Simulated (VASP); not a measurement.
# AcS2 (Fm-3m) in VASP: a series of runs

AcS2 is run at these levels: PBE, PBEsol, LDA; tasks: single point.

All numbers are computed with VASP 6.6.1; they aren't measurements. Logs are shortened: lines on timing, memory, paths and dates and some standing lists are left out, and cuts for length are marked.

### 1 The cell of the first run

The structure is cubic, space group Fm-3m (No. 225). The conventional cell has a = 7.005 Å, b = 7.005 Å, c = 7.005 Å, α = 90.00°, β = 90.00°, γ = 90.00°. Within 4.0 Å of Ac (site symmetry m-3m) lie 8 S at 3.03 Å. S (site symmetry -43m) has 4 Ac at 3.03 Å and 6 S at 3.50 Å within 4.0 Å.

### 2 Single point, PBE (28.64 Å³/atom)

Contents of INCAR:

```
ALGO = Normal
EDIFF = 1E-6
ENCUT = 500
GGA = PE
GGA_COMPAT = F
ISIF = 2
ISMEAR = 0
LASPH = T
LCHARG = F
LMAXMIX = 6
LREAL = F
LWAVE = F
NBANDS = 18
NELM = 200
PREC = Accurate
SIGMA = 0.05
```

Contents of KPOINTS:

```
k-points
0
Gamma
  8 8 8
```

Contents of POSCAR:

```
AcS2
1.0
    0.0000000000      3.5023841464      3.5023841464
    3.5023841464      0.0000000000      3.5023841464
    3.5023841464      3.5023841464      0.0000000000
Ac S
1 2
Direct
    0.0000000000      0.0000000000      0.0000000000
    0.2500000000      0.2500000000      0.2500000000
    0.7500000000      0.7500000000      0.7500000000
```

Potentials or basis: VASP PAW PBE potentials, release 64 (Ac, S).

The run is started by

```console
> cat potpaw_PBE.64/Ac/POTCAR potpaw_PBE.64/S/POTCAR > POTCAR
> mpirun -np 1 vasp_std > vasp.out
```

OUTCAR:

```text
EDIFF = 1E-6
   ENCUT = 500
   GGA = PE
   ISIF = 2
   ISMEAR = 0
   LASPH = T
   LREAL = F
   NELM = 200
   PREC = Accurate

 ion  position               nearest neighbor table
   1  0.000  0.000  0.000-   3 3.03   3 3.03   3 3.03   2 3.03   3 3.03   2 3.03   2 3.03   2 3.03

   2  0.250  0.250  0.250-   1 3.03   1 3.03   1 3.03   1 3.03
   3  0.750  0.750  0.750-   1 3.03   1 3.03   1 3.03   1 3.03

  LATTYP: Found a face centered cubic cell.
 ALAT       =     7.0047682928

  Lattice vectors:

 A1 = (   0.0000000000,   3.5023841464,   3.5023841464)
 A2 = (   3.5023841464,   0.0000000000,   3.5023841464)
 A3 = (   3.5023841464,   3.5023841464,   0.0000000000)

Analysis of symmetry for initial positions (statically):
=====================================================================
 Subroutine PRICEL returns:
 Original cell was already a primitive cell.

 Routine SETGRP: Setting up the symmetry group for a
 face centered cubic supercell.

 Subroutine GETGRP returns: Found 48 space group operations
 (whereof 48 operations were pure point group operations)
 out of a pool of 48 trial point group operations.

The static configuration has the point symmetry O_h .

Analysis of symmetry for dynamics (positions and initial velocities):
=====================================================================
 Subroutine PRICEL returns:
 Original cell was already a primitive cell.

 Routine SETGRP: Setting up the symmetry group for a
 face centered cubic supercell.

 Subroutine GETGRP returns: Found 48 space group operations
 (whereof 48 operations were pure point group operations)
 out of a pool of 48 trial point group operations.

The dynamic configuration has the point symmetry O_h .

 Subroutine INISYM returns: Found 48 space group operations
 (whereof 48 operations are pure point group operations),
 and found     1 'primitive' translations

----------------------------------------------------------------------------------------

                                     Primitive cell

  volume of cell :      85.9254

  direct lattice vectors                    reciprocal lattice vectors
     0.000000000  3.502384146  3.502384146    -0.142759897  0.142759897  0.142759897
     3.502384146  0.000000000  3.502384146     0.142759897 -0.142759897  0.142759897
     3.502384146  3.502384146  0.000000000     0.142759897  0.142759897 -0.142759897

  length of vectors
     4.953119160  4.953119160  4.953119160     0.247267395  0.247267395  0.247267395

  position of ions in fractional coordinates (direct lattice)
     0.000000000  0.000000000  0.000000000
     0.250000000  0.250000000  0.250000000
     0.750000000  0.750000000  0.750000000

  ion indices of the primitive-cell ions
   primitive index   ion index
                 1           1
                 2           2
                 3           3

----------------------------------------------------------------------------------------

 KPOINTS: k-points

Automatic generation of k-mesh.
 Grid dimensions read from file:
 generate k-points for:    8    8    8

 Generating k-lattice:

  Cartesian coordinates                     Fractional coordinates (reciprocal lattice)
    -0.017844987  0.017844987  0.017844987     0.125000000  0.000000000  0.000000000
     0.017844987 -0.017844987  0.017844987     0.000000000  0.125000000  0.000000000
     0.017844987  0.017844987 -0.017844987     0.000000000  0.000000000  0.125000000

  Length of vectors
     0.030908424  0.030908424  0.030908424

  Shift w.r.t. Gamma in fractional coordinates (k-lattice)
     0.000000000  0.000000000  0.000000000

 Subroutine IBZKPT returns following result:
 ===========================================

 Found     29 irreducible k-points:

 Following reciprocal coordinates:
            Coordinates               Weight
  0.000000  0.000000  0.000000      1.000000
  0.125000  0.000000  0.000000      8.000000
  0.250000  0.000000  0.000000      8.000000
  0.375000  0.000000  0.000000      8.000000
  0.500000  0.000000  0.000000      4.000000
  0.125000  0.125000  0.000000      6.000000
[... 16 lines left out ...]
  0.500000  0.250000  0.125000     48.000000
 -0.375000  0.250000  0.125000     24.000000
 [... further k-points ...]
   k-points           NKPTS =     29   k-points in BZ     NKDIM =     29   number of bands    NBANDS=     18
   number of dos      NEDOS =    301   number of ions     NIONS =      3
   total plane-waves  NPLWV =  46656
   dimension x,y,z NGX =    36 NGY =   36 NGZ =   36
   dimension x,y,z NGXF=    72 NGYF=   72 NGZF=   72
   ions per type =               1   2
   NGX,Y,Z   is equivalent  to a cutoff of  12.08, 12.08, 12.08 a.u.
   NGXF,Y,Z  is equivalent  to a cutoff of  24.17, 24.17, 24.17 a.u.
 SYSTEM =  unknown system
   PREC   = accura    normal or accurate (medium, high low for compatibility)
   ISTART =      0    job   : 0-new  1-cont  2-samecut
   ICHARG =      2    charge: 1-file 2-atom 10-const
   ISPIN  =      1    spin polarized calculation?
   LNONCOLLINEAR =      F non collinear calculations
   LSORBIT =      F    spin-orbit coupling
   LASPH  =      T    aspherical Exc in radial PAW
   ENCUT  =  500.0 eV  36.75 Ry    6.06 a.u.   9.03  9.03  9.03*2*pi/ulx,y,z
   NELM   =    200;   NELMIN=  2; NELMDL= -5     # of ELM steps
   EDIFF  = 0.1E-05   stopping-criterion for ELM
   LREAL  =      F    real-space projection
   EDIFFG = 0.1E-04   stopping-criterion for IOM
   NSW    =      0    number of steps for IOM
   IBRION =     -1    ionic relax: 0-MD 1-quasi-New 2-CG
   NFREE  =      0    steps in history (QN), initial steepest desc. (CG)
   ISIF   =      2    stress and relaxation
   ISYM   =      2    0-nonsym 1-usesym 2-fastsym
   POTIM  = 0.5000    time-step for ionic-motion
   TEBEG  =    0.0;   TEEND  =   0.0 temperature during run
   PSTRESS=    0.0 pullay stress
   NELECT =      23.0000    total number of electrons
   NUPDOWN=      -1.0000    fix difference up-down
   EMIN   =  10.00;   EMAX   =-10.00  energy-range for DOS
[... 5 lines left out ...]
     AMIX     =   0.40;   BMIX     =  1.00
     AMIX_MAG =   1.60;   BMIX_MAG =  1.00
  volume/ion in A,a.u.               =      28.64       193.28
  Fermi-wavevector in a.u.,A,eV,Ry     =   1.055060  1.993774 15.145336  1.113151
  Thomas-Fermi vector in A             =   2.190243
   LORBIT       =      0    0 simple, 1 ext, 2 COOP (PROOUT), +10 PAW based schemes
   GGA     = PE    functional components
   LHFCALC =     F    Hartree Fock is set to
   AEXX    =    0.0000 exact exchange contribution
   IVDW    =     0    specifies the selected vdW correction
   LEPSILON=     F    determine dielectric tensor
   LRPA    =     F    only Hartree local field effects (RPA)
 non-spin polarized calculation
 Gauss-broadening in eV      SIGMA  =   0.05
  energy-cutoff  :      500.00
  volume of cell :       85.93
 maximum number of plane-waves:      2204
   NGX = 19   NGY = 19   NGZ = 19

 number of electron      22.9999995 magnetization

 Free energy of the ion-electron system (eV)
  ---------------------------------------------------
  ext. energy  EPLUGINS =         0.00000000
  ---------------------------------------------------
  free energy    TOTEN  =       -16.87301358 eV

  energy without entropy =      -16.86215218  energy(sigma->0) =      -16.86758288

 E-fermi :   3.5967     XC(G=0):  -9.1503

 val. band max:        3.5896964440   @ k =   0.2500   0.1250   0.0000
 cond. band min:       3.5978430145   @ k =  -0.3750   0.3750   0.1250
 fundamental gap:      0.0081465704
 Fermi energy:         3.5967041999

 k-point     1 :       0.0000    0.0000    0.0000
  band No.  band energies     occupation
      1     -29.8008      2.00000
      2      -9.5879      2.00000
      3      -9.5879      2.00000
      4      -9.5879      2.00000
      5      -8.0541      2.00000
      6      -6.6498      2.00000
[... 10 lines left out ...]
     17      10.9573      0.00000
     18      11.0169      0.00000

 k-point     2 :       0.1250    0.0000    0.0000
  band No.  band energies     occupation
      1     -29.7997      2.00000
      2      -9.7709      2.00000
      3      -9.5964      2.00000
      4      -9.5964      2.00000
      5      -7.8037      2.00000
      6      -6.7145      2.00000
[... 10 lines left out ...]
     17      10.7342      0.00000
     18      10.7352      0.00000

 k-point     3 :       0.2500    0.0000    0.0000
  band No.  band energies     occupation
      1     -29.7969      2.00000
      2     -10.0813      2.00000
      3      -9.6165      2.00000
      4      -9.6165      2.00000
      5      -7.4384      2.00000
      6      -6.7303      2.00000
[... 10 lines left out ...]
     17      10.2675      0.00000
     18      10.2675      0.00000

 k-point     4 :       0.3750    0.0000    0.0000
  band No.  band energies     occupation
      1     -29.7941      2.00000
      2     -10.3076      2.00000
      3      -9.6363      2.00000
      4      -9.6363      2.00000
      5      -7.4200      2.00000
      6      -6.4368      2.00000
[... 375 lines left out ...]
      4      -9.6433      2.00000
      5      -6.9986      2.00000
      6      -6.8954      2.00000
[... 10 lines left out ...]
     17      10.5449      0.00000
     18      10.8610      0.00000

 k-point    23 :       0.5000    0.2500    0.1250
  band No.  band energies     occupation
      1     -29.7926      2.00000
      2     -10.2704      2.00000
      3      -9.8787      2.00000
      4      -9.6654      2.00000
      5      -6.9920      2.00000
      6      -6.6056      2.00000
[... 10 lines left out ...]
     17      10.1927      0.00000
     18      10.4377      0.00000

 k-point    24 :      -0.3750    0.2500    0.1250
  band No.  band energies     occupation
      1     -29.7917      2.00000
      2     -10.2920      2.00000
      3      -9.9430      2.00000
      4      -9.6757      2.00000
      5      -7.0191      2.00000
      6      -6.4493      2.00000
[... 10 lines left out ...]
     17      10.1723      0.00000
     18      10.2257      0.00000

 [... further k-points ...]

------------------------ aborting loop because EDIFF is reached ----------------------------------------

  FORCE on cell =-STRESS in cart. coord.  units (eV):
  Direction    XX          YY          ZZ          XY          YZ          ZX
  --------------------------------------------------------------------------------------
  -------------------------------------------------------------------------------------
  Total        0.5732871      0.5732871      0.5732871      0.0000000      0.0000000     -0.0000000
  in kB       10.6895988     10.6895988     10.6895988      0.0000000      0.0000000     -0.0000000
  external PRESSURE =      10.6895988 kB  Pullay stress =       0.0000000 kB

 VOLUME and BASIS-vectors are now :
 -----------------------------------------------------------------------------
  energy-cutoff  :      500.00
  volume of cell :       85.93
      direct lattice vectors                 reciprocal lattice vectors
     0.000000000  3.502384146  3.502384146    -0.142759897  0.142759897  0.142759897
     3.502384146  0.000000000  3.502384146     0.142759897 -0.142759897  0.142759897
     3.502384146  3.502384146  0.000000000     0.142759897  0.142759897 -0.142759897

 POSITION                                       TOTAL-FORCE (eV/Angst)
 -----------------------------------------------------------------------------------
      0.00000      0.00000      0.00000         0.000000      0.000000      0.000000
      1.75119      1.75119      1.75119         0.000000      0.000000      0.000000
      5.25358      5.25358      5.25358        -0.000000     -0.000000     -0.000000
 -----------------------------------------------------------------------------------
    total drift:                                0.000000      0.000000      0.000000

  FREE ENERGIE OF THE ION-ELECTRON SYSTEM (eV)
  ---------------------------------------------------
  free  energy   TOTEN  =       -16.8730135791 eV

  energy  without entropy=      -16.8621521807  energy(sigma->0) =      -16.86758288
```

Wall time 96 s (1 thread of Intel Xeon 8259CL, shared host); peak memory 0.2 GiB.

What came out:

```yaml
Free_energy: -16.8730 eV
Pressure: 1.1 GPa
Band_gap_on_the_k_mesh: zero (an odd number of electrons rules out a gap without spin polarisation)
```

Levels at points of the mesh, in eV from the Fermi level:
| k point | band 9 | band 10 | band 11 | band 12 | band 13 | band 14 |
| --- | --- | --- | --- | --- | --- | --- |
| (0.00, 0.00, 0.00) | -2.77 | 0.05 | 0.05 | 0.05 | 3.70 | 3.70 |
| (0.50, 0.00, 0.00) | -1.49 | -1.12 | -0.68 | -0.68 | 4.54 | 4.54 |
| (0.50, 0.50, 0.00) | -1.52 | -0.32 | -0.32 | 0.30 | 3.49 | 5.57 |

Caveat: spin-orbit coupling is left out, which moves the levels of the heavy elements; an odd number of electrons without spin polarisation forces a metal; a magnetic or distorted state may lie lower.

### 3 Single point, PBE (29.37 Å³/atom)

This run uses another cell than the first one, of 29.37 Å³/atom.

Contents of INCAR:

```
SYSTEM = AcS2
  PREC = Accurate
  ENCUT = 500
  EDIFF = 1E-6
  ISMEAR = 0
  SIGMA = 0.05
  LREAL = .FALSE.
  LASPH = .TRUE.
  NELM = 200
  ALGO = Normal
  ISIF = 2
  LWAVE = .FALSE.
  LCHARG = .FALSE.
  GGA = PE
  NBANDS = 18
  GGA_COMPAT = .FALSE.
  LMAXMIX = 6
```

Contents of KPOINTS:

```
regular mesh
0
G
  8 8 8
  0 0 0
```

Contents of POSCAR:

```
AcS2
1.0
    0.0000000000      3.5317678142      3.5317678142
    3.5317678142      0.0000000000      3.5317678142
    3.5317678142      3.5317678142      0.0000000000
Ac S
1 2
Direct
    0.0000000000      0.0000000000      0.0000000000
    0.2500000000      0.2500000000      0.2500000000
    0.7500000000      0.7500000000      0.7500000000
```

Potentials or basis: VASP PAW PBE potentials, release 64 (Ac, S).

The run is started by

```console
> cat potpaw_PBE.64/Ac/POTCAR potpaw_PBE.64/S/POTCAR > POTCAR
> mpirun -np 1 vasp_std > vasp.out
```

Run time: 99 s. Hardware: 1 thread of Intel Xeon 8259CL, shared host; peak memory 0.21 GiB.

Results (log left out):

| Property | Result |
| --- | --- |
| Free energy | -16.8784 eV |
| Pressure | -0.3 GPa |
| Band gap on the k mesh | zero (an odd number of electrons rules out a gap without spin polarisation) |

Levels at points of the mesh, in eV from the Fermi level:
```csv
k point,band 8,band 9,band 10,band 11,band 12,band 13,band 14,band 15
"(0.00, 0.00, 0.00)",-2.68,-2.68,0.06,0.06,0.06,3.71,3.71,4.79
"(0.50, 0.00, 0.00)",-2.01,-1.47,-1.10,-0.67,-0.67,4.52,4.52,5.28
"(0.50, 0.50, 0.00)",-1.50,-1.50,-0.30,-0.30,0.30,3.49,5.57,5.58
```

Caveat: spin-orbit coupling is left out, which moves the levels of the heavy elements; an odd number of electrons without spin polarisation forces a metal; a magnetic or distorted state may lie lower.

(Continued in part 2 of 2.)
